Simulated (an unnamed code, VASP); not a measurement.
# AgCl in VASP and in the unnamed code

Contents of INCAR:

```
SYSTEM = AgCl
PREC = Accurate
ENCUT = 520
EDIFF = 1E-7
ISMEAR = 0
SIGMA = 0.05
LREAL = .FALSE.
LASPH = .TRUE.
NELM = 60
ALGO = Normal
ISIF = 2
LWAVE = .FALSE.
LCHARG = .TRUE.
GGA = PS
LELF = .TRUE.
LVHAR = .TRUE.
NBANDS = 26
```

KPOINTS

```
regular mesh
0
G
  10 10 6
  0 0 0
```

The input POSCAR:

```
AgCl
1.0
    3.4087752082      0.0000000000      0.0000000000
    0.0000000000      3.3311591989      0.0000000000
    0.0000000000      0.0000000000      6.6623183978
Ag Cl
2 2
Direct
    0.0000000000      0.0000000000      0.0000000000
    0.0000000000      0.0000000000      0.5000000000
    0.4404711729      0.5000000000      0.2500000000
    0.5595288271      0.5000000000      0.7500000000
```

Input for the unnamed code:

```yaml
crystal:
  lattice:
    - [3.4087752082, 0.0, 0.0]
    - [0.0, 3.3311591989, 0.0]
    - [0.0, 0.0, 6.6623183978]
  atoms:
    - { symbol: Ag, position: [0.0, 0.0, 0.0] }
    - { symbol: Ag, position: [0.0, 0.0, 0.5] }
    - { symbol: Cl, position: [0.4404711729, 0.5, 0.25] }
    - { symbol: Cl, position: [0.5595288271, 0.5, 0.75] }
basis:
  ecutwfc: 420
kpoints:
  mp_grid: { grid: [10, 10, 6] }
hamiltonian:
  xc: pbesol
scf:
  occupations: { method: gaussian, width: 0.05 }
output:
  forces: true
  stress: true
  eigenvalues: true
```

Change from the starting cell: mode 1 frozen in at -0.198 Å, normal strain along x +0.0233.

Alike in both runs: task single point; functional PBEsol; k mesh 10 × 10 × 6; occupations gaussian, width 0.05 eV; no spin polarisation.

|  | VASP | unnamed code |
| --- | --- | --- |
| version | VASP 6.6.1 | unnamed code |
| potentials or method | VASP PAW PBE potentials, release 64 (Ag, Cl) | scalar-relativistic, plane waves, PAW |
| plane-wave cutoff (eV) | 520 | 420 |
| valence electrons in the cell | 36 | 52 |

The unnamed code gave:

| Item | Value |
| --- | --- |
| gap on the k mesh at the Fermi level (eV) | 0.55 |
| least direct gap on the mesh (eV) | 0.56 |
| pressure (GPa) | -0.8 |
| traceless stress, the component that is largest in VASP (GPa) | 0.48 |
| rms of the force components (eV/Å) | 0.084 |

Problem. Estimate VASP's values.

Solution. gap on the k mesh at the Fermi level (eV): 0.55; least direct gap on the mesh (eV): 0.56; pressure (GPa): -0.9; traceless stress, the component that is largest in VASP (GPa): 0.48; rms of the force components (eV/Å): 0.086.

VASP's potentials were made for PBE, not for PBEsol. Atom by atom the forces differ by 0.001 eV/Å (rms over components). VASP's potentials hold 36 valence electrons a cell and the unnamed code's 52, so a difference there can come from the potentials and not from the codes.

Time and hardware:

- unnamed code: 26 s of wall time on 1 thread of an Arm Neoverse N1, started by `dft run input.yaml --threads 1 --pin off --max-ram 2048MiB --backend cpu --events-out ev --progress --plain --runs-dir out`.

Each run was timed once on a shared host, so it is rough. A time includes anything else that the run computed. The unnamed code was a development build.
